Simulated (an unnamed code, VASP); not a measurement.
PbF2: VASP beside the unnamed code

```
Pb F
1.0
     6.57835    0.00000    0.00000
     0.00000    3.95021    0.00000
     0.00000    0.00000    7.83070
Pb F
4 8
Direct
  0.25771 0.25000 0.90356
  0.74229 0.75000 0.09644
  0.75771 0.25000 0.59644
  0.24229 0.75000 0.40356
  0.48401 0.25000 0.14632
  0.51599 0.75000 0.85368
  0.98401 0.25000 0.35368
  0.01599 0.75000 0.64632
  0.64142 0.75000 0.42848
  0.35858 0.25000 0.57152
  0.14142 0.75000 0.07152
  0.85858 0.25000 0.92848
```

Alike in both runs: functional PBE; k mesh 4 × 6 × 4; occupations gaussian, width 0.02 eV; no spin polarisation.

The unnamed code relaxed the structure, and its values are those at the end. VASP's run is a single point on that final structure, the one shown.

```csv
,VASP,unnamed code
version,VASP 6.6.1,unnamed code
potentials or method,"VASP PAW PBE potentials, release 64 (Pb_d, F)","scalar-relativistic, plane waves, PAW"
plane-wave cutoff (eV),520,420
valence electrons in the cell,112,112
```

|  | VASP | unnamed code | unnamed code less VASP |
| --- | --- | --- | --- |
| gap on the k mesh at the Fermi level (eV) | 4.42 | 4.43 | +0.003 |
| least direct gap on the mesh (eV) | 4.59 | 4.59 | +0.003 |
| pressure (GPa) | -0.2 | 0.0 | +0.20 |
| rms of the force components (eV/Å) | 0.008 | 0.002 | -0.0066 |

With one functional, cell and mesh, what is left measures potentials, basis and numerics.

Spin-orbit coupling is off throughout.

Cost of the runs:

- unnamed code: 7.1 min of wall time on 1 thread of an Arm Neoverse V1, started by `dft run input.yaml --threads 1 --pin off --max-ram 2560MiB --backend cpu --events-out ev --progress --plain --runs-dir out`.

Each time is that of a single run on a host shared with other jobs, which can slow it. The unnamed code's time covers its whole relaxation, of 10 steps. The unnamed code was a development build.
